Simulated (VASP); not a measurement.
Set up this calculation in VASP 6.6.1, as the native input.

```yaml
Task: relaxation of the atoms
Functional: PBE
Potentials_or_basis: VASP PAW PBE potentials, release 64 (Ga_d, P)
Cutoff: 450 eV
k_mesh: 8 × 8 × 6
Occupations: gaussian, width 0.02 eV
Spin: no spin polarisation
Dipole_correction: no
Further_INCAR_settings: ALGO = Normal; EDIFF = 1e-07; IBRION = 2; EDIFFG = -0.008; NSW = 60
```

The structure of GaP lies in POSCAR:

```
GaP
1.0
    2.7525584901      2.7525584901      0.0000000000
   -2.7525584901      2.7525584901      0.0000000000
    0.0583905832      0.0583905832      5.5051169803
Ga P
2 2
Direct
    0.0000000000      0.0000000000      0.0000000000
    0.5000000000      0.5000000000      0.5000000000
    0.5000000000      0.0000000000      0.7500000000
    0.0000000000      0.5000000000      0.2500000000
```

This cell differs from its parent crystal: shear of c along a, cell held: +1.5 %.

These files were run (other wordings do the same):

INCAR

```
ALGO = Normal ; EDIFF = 1E-7
EDIFFG = -0.008 ; ENCUT = 450
GGA = PE ; GGA_COMPAT = False
IBRION = 2 ; ISIF = 2
ISMEAR = 0 ; KPAR = 4
LASPH = True ; LCHARG = False
LREAL = False ; LWAVE = False
NELM = 120 ; NELMIN = 4
NSW = 60 ; PREC = Accurate
SIGMA = 0.02
```

KPOINTS

```
k-points
0
Gamma
  8 8 6
```

Potentials or basis: VASP PAW PBE potentials, release 64 (Ga_d, P).

Run with:

```sh
$ cat potpaw_PBE.64/Ga_d/POTCAR potpaw_PBE.64/P/POTCAR > POTCAR
$ mpirun -np 4 vasp_std > vasp.out
```

Results of the run:

| Property | Result |
| --- | --- |
| Energy gained by relaxing | 0.3 meV/atom |
| Ionic steps | 3 |
| Pressure after relaxing | 0.0 GPa |
| Largest force after relaxing | 0.003 eV/Å |
| Band gap on the k mesh | 1.42 eV |

Caveat: the cell differs from its parent crystal (shear of c along a, cell held: +1.5 %).

Run time: 79 s on 4 MPI ranks on Intel(R) Xeon(R) Platinum 8259CL CPU @ 2.50GHz (Skylake/Cascade Lake), on a shared host, peak memory 0.3 GiB a rank.
